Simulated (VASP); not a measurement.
Input of a VASP 6.6.1 run:

File INCAR:

```
  ALGO = Normal
  DIPOL = 0.5 0.5 0.377
  EDIFF = 1E-6
  ENCUT = 520
  GGA = PE
  GGA_COMPAT = F
  IDIPOL = 3
  ISIF = 2
  ISMEAR = 0
  IVDW = 12
  LASPH = T
  LCHARG = F
  LDIPOL = T
  LREAL = F
  LWAVE = F
  NBANDS = 16
  NELM = 120
  NELMDL = -8
  PREC = Accurate
  SIGMA = 0.05
```

File KPOINTS:

```
k-points
0
Gamma
  9 9 1
```

POSCAR

```
MgO
1.0
    3.2945171183      0.0000000000      0.0000000000
   -1.6472585592      2.8531355176      0.0000000000
    0.0000000000      0.0000000000     17.5000000000
Mg O
2 2
Direct
    0.3333333333      0.6666666667      0.2571428571
    0.6666666667      1.3333333333      0.4971428571
    0.6666666667      0.3333333333      0.2571428571
    0.3333333333      1.6666666667      0.4971428571
```

Potentials or basis: VASP PAW PBE potentials, release 64 (Mg, O).

Run with:

```bash
$ cat potpaw_PBE.64/Mg/POTCAR potpaw_PBE.64/O/POTCAR > POTCAR
$ mpirun -np 1 vasp_std > vasp.out
```

Q: Predict the largest force.

A: 0.123 eV/Å.

Q: Predict the dispersion energy per atom.

A: -0.104 eV.

Q: Predict the band gap on the k mesh.

A: 3.04 eV (least direct gap 3.35 eV).

Forces in eV/Å, atoms in the order of the input:
```
Mg   0.000  0.000  0.123
Mg   0.000  0.000 -0.123
O    0.000  0.000  0.011
O    0.000  0.000 -0.011
```

Caveat: the cell differs from its parent crystal (layers slid over each other).

Timing: the PBE+D3(BJ) single point behind this (4 atoms in its input) took 82 s of wall time on one MPI rank of Intel Xeon (Emerald Rapids). The host was shared with other jobs, which can slow a run.
